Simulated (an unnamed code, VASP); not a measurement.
Si in VASP and in the unnamed code

Contents of INCAR:

```
PREC = Accurate
ENCUT = 500
EDIFF = 1E-6
ISMEAR = 0
SIGMA = 0.05
LREAL = False
LASPH = True
NELM = 120
ALGO = Normal
ISIF = 2
LWAVE = False
LCHARG = False
GGA = CA
NBANDS = 11
ISYM = 0
GGA_COMPAT = False
```

File KPOINTS:

```
regular mesh
0
Gamma
  12 12 12
```

Contents of POSCAR:

```
Si
1.0
    0.0000000000      2.7154700000      2.7833567500
    2.7154700000      0.0000000000      2.7833567500
    2.7154700000      2.7154700000      0.0000000000
Si
2
Direct
    0.5000000000      0.5000000000      0.5000000000
    0.7500000000      0.7500000000      0.7500000000
```

Input for the unnamed code:

```yaml
crystal:
  lattice:
    - [0.0, 2.71547, 2.78335675]
    - [2.71547, 0.0, 2.78335675]
    - [2.71547, 2.71547, 0.0]
  atoms:
    - { symbol: Si, position: [0.5, 0.5, 0.5] }
    - { symbol: Si, position: [0.75, 0.75, 0.75] }
  symmetry: { detect: false }
basis:
  ecutwfc: 420
kpoints:
  mp_grid: { grid: [12, 12, 12] }
hamiltonian:
  xc: lda
scf:
  occupations: { method: gaussian, width: 0.05 }
output:
  forces: true
  eigenvalues: true
  stress: true
```

Alike in both runs: task single point; functional LDA; k mesh 12 × 12 × 12; occupations gaussian, width 0.05 eV; no spin polarisation.

|  | VASP | unnamed code |
| --- | --- | --- |
| version | VASP 6.6.1 | unnamed code |
| potentials or method | VASP PAW LDA potentials, release 64 (Si) | scalar-relativistic, plane waves, PAW |
| plane-wave cutoff (eV) | 500 | 420 |
| valence electrons in the cell | 8 | 8 |

```tsv
	VASP	unnamed code	unnamed code less VASP
gap on the k mesh at the Fermi level (eV)	0.38	0.38	+0.001
pressure (GPa)	-3.6	-3.6	-0.03
traceless stress, the component that is largest in VASP (GPa)	-1.65	-1.65	+0.001
```

LDA's correlation is that of Perdew and Zunger in VASP and of Perdew and Wang (1992) in the unnamed code.

Cost of the runs:

|  | VASP | unnamed code |
| --- | --- | --- |
| wall time | not given | 34 s |
| run on | 1 core | 1 thread |
| processor | virtual AMD Turin | Intel Xeon at 2.7 GHz |
| launch command | `mpirun -np 1 vasp_std > vasp.out` | `dft run input.yaml --threads 1 --pin off --max-ram 2560MiB --backend cpu --events-out ev --progress --plain --runs-dir out` |

Each time is that of a single run on a shared host, so it is rough. A time includes anything else that the run computed. The unnamed code was a development build. These times show the scale of the cost.
